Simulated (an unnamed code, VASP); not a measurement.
## Two plane-wave programs on SrSnP

File INCAR:

```
PREC = Accurate ; ENCUT = 500
EDIFF = 1E-6 ; ISMEAR = 0
SIGMA = 0.1 ; LREAL = F
LASPH = T ; NELM = 120
ALGO = Normal ; ISIF = 2
LWAVE = F ; LCHARG = F
GGA = CA ; NBANDS = 38
GGA_COMPAT = F
```

File KPOINTS:

```
regular mesh
0
Gamma
  4 4 2
```

POSCAR

```
SrSnP
1.0
    4.3811879600      0.0000000000      0.0000000000
    0.0000000000      4.3811879600      0.0000000000
    0.0000000000      0.0000000000      8.9822438000
Sr Sn P
2 2 2
Direct
    0.0000000000      0.5000000000      0.6674646100
    0.5000000000      0.0000000000      0.3325353900
    0.5000000000      0.0000000000      0.9473692400
    0.0000000000      0.5000000000      0.0526307600
    0.0000000000      0.5000000000      0.3260566400
    0.5000000000      0.0000000000      0.6739433600
```

Input for the unnamed code:

```yaml
crystal:
  lattice:
    - [4.38118796, 0.0, 0.0]
    - [0.0, 4.38118796, 0.0]
    - [0.0, 0.0, 8.9822438]
  atoms:
    - { symbol: Sr, position: [0.0, 0.5, 0.66746461] }
    - { symbol: Sr, position: [0.5, 0.0, 0.33253539] }
    - { symbol: Sn, position: [0.5, 0.0, 0.94736924] }
    - { symbol: Sn, position: [0.0, 0.5, 0.05263076] }
    - { symbol: P, position: [0.0, 0.5, 0.32605664] }
    - { symbol: P, position: [0.5, 0.0, 0.67394336] }
basis:
  ecutwfc: 420
kpoints:
  mp_grid: { grid: [4, 4, 2] }
hamiltonian:
  xc: lda
scf:
  occupations: { method: gaussian, width: 0.1 }
output:
  forces: true
  stress: true
  eigenvalues: true
```

Alike in both runs: task single point; functional LDA; k mesh 4 × 4 × 2; occupations gaussian, width 0.1 eV; no spin polarisation.

|  | VASP | unnamed code |
| --- | --- | --- |
| version | VASP 6.6.1 | unnamed code |
| potentials or method | VASP PAW LDA potentials, release 64 (Sr_sv, Sn_d, P) | scalar-relativistic, plane waves, PAW |
| plane-wave cutoff (eV) | 500 | 420 |
| valence electrons in the cell | 58 | 58 |

```csv
,VASP,unnamed code,unnamed code less VASP
gap on the k mesh at the Fermi level (eV),none,none,-
pressure (GPa),-2.9,-3.0,-0.06
"traceless stress, the component that is largest in VASP (GPa)",0.38,0.43,+0.050
rms of the force components (eV/Å),0.040,0.044,+0.0046
```

LDA's correlation is that of Perdew and Zunger in VASP and of Perdew and Wang (1992) in the unnamed code. Atom by atom the forces differ by 0.005 eV/Å (rms over components). A gap of «none» marks a metal or a gap that the smearing closes.

How long it took:

- unnamed code: 13 s of wall time on 1 thread of an Intel Xeon at 2.5 GHz (Skylake/Cascade Lake), started by `dft run input.yaml --threads 1 --pin off --max-ram 3072MiB --backend cpu --events-out ev --progress --plain --runs-dir out`.

Each run was timed once on a host shared with other jobs, which can slow it. A time includes anything else that the run computed. The unnamed code was a development build.
